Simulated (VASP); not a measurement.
Here is a VASP 6.6.1 calculation.

The input INCAR:

```
SYSTEM = BaAs
  PREC = Accurate
  ENCUT = 510
  EDIFF = 1E-6
  ISMEAR = 1
  SIGMA = 0.0317
  LREAL = .FALSE.
  LASPH = .TRUE.
  NELM = 120
  ALGO = Normal
  ISIF = 2
  LWAVE = .FALSE.
  LCHARG = .FALSE.
  GGA = PE
  IVDW = 13
  NBANDS = 20
  GGA_COMPAT = .FALSE.
```

The input KPOINTS:

```
Automatic mesh
0
G
  5 5 5
  0 0 0
```

The input POSCAR:

```
BaAs
1.0
    0.0000000000      3.4447270000      3.4447270000
    3.4447270000      0.0000000000      3.4447270000
    3.4447270000      3.4447270000      0.0000000000
Ba As
1 1
Direct
    0.0000000000      0.0000000000      0.0000000000
    0.2500000000      0.2500000000      0.2500000000
```

Potentials or basis: VASP PAW PBE potentials, release 64 (Ba_sv, As_d).

The run is started by

```bash
$ cat potpaw_PBE.64/Ba_sv/POTCAR potpaw_PBE.64/As_d/POTCAR > POTCAR
$ mpirun -np 1 vasp_std > vasp.out
```

Question: Estimate the band gap on the k mesh.

Answer: Zero (an odd number of electrons rules out a gap without spin polarisation).

Question: Estimate the pressure.

Answer: 4.7 GPa.

Caveat: the cell stands under pressure; spin-orbit coupling is left out, which moves the levels of the heavy elements; an odd number of electrons without spin polarisation forces a metal; a magnetic or distorted state may lie lower.

The PBE+D4 single point behind this (2 atoms in its input) took 50 s (wall time) on one MPI rank of AMD EPYC 7571. The host was shared with other jobs.
